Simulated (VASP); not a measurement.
Wanted: the native input for a VASP 6.6.1 run.

| Property | Result |
| --- | --- |
| Task | single point |
| Functional | PBE |
| Potentials or basis | VASP PAW PBE potentials, release 64 (Lu, F) |
| Cutoff | 520 eV |
| k mesh | 6 × 6 × 6 |
| Occupations | gaussian, width 0.1 eV |
| Spin | no spin polarisation |
| Dipole correction | no |
| Further INCAR settings | ALGO = Normal; EDIFF = 1e-06; NBANDS = 100 |

The structure of Lu3F2 lies in POSCAR:

```
Lu3F2
1.0
    6.1043419971      0.0000000000      0.0000000000
    0.0000000000      6.1043419971      0.0000000000
    0.0000000000      0.0000000000      6.1043419971
Lu F
6 4
Direct
    0.0000000000      0.5000000000      0.5000000000
    0.0000000000      0.5000000000      0.0000000000
    0.5000000000      0.0000000000      0.5000000000
    0.0000000000      0.0000000000      0.5000000000
    0.5000000000      0.0000000000      0.0000000000
    0.5000000000      0.5000000000      0.0000000000
    0.2500000000      0.2500000000      0.2500000000
    0.2500000000      0.7500000000      0.7500000000
    0.7500000000      0.7500000000      0.2500000000
    0.7500000000      0.2500000000      0.7500000000
```

The cell was generated, and may not be a known phase.

The input as run:

INCAR

```
SYSTEM = Lu3F2
PREC = Accurate
ENCUT = 520
EDIFF = 1E-6
ISMEAR = 0
SIGMA = 0.1
LREAL = .False.
LASPH = .True.
NELM = 60
ALGO = Normal
ISIF = 2
LWAVE = .False.
LCHARG = .False.
GGA = PE
NBANDS = 100
```

KPOINTS

```
regular mesh
0
Gamma
  6 6 6
  0 0 0
```

Potentials or basis: VASP PAW PBE potentials, release 64 (Lu, F).

The run is started by

```console
$ cat potpaw_PBE.64/Lu/POTCAR potpaw_PBE.64/F/POTCAR > POTCAR
$ mpirun -np 1 vasp_std > vasp.out
```

It gave:

* Pressure: 0.1 GPa
* Band gap on the k mesh: zero (bands 89 and 90 overlap by 1.19 eV)

Caveat: spin-orbit coupling is left out, which moves the levels of the heavy elements.

Wall time 5 min on 1 thread of Intel(R) Xeon(R) 6975P-C (Granite Rapids), on a shared host, peak memory 0.5 GiB.
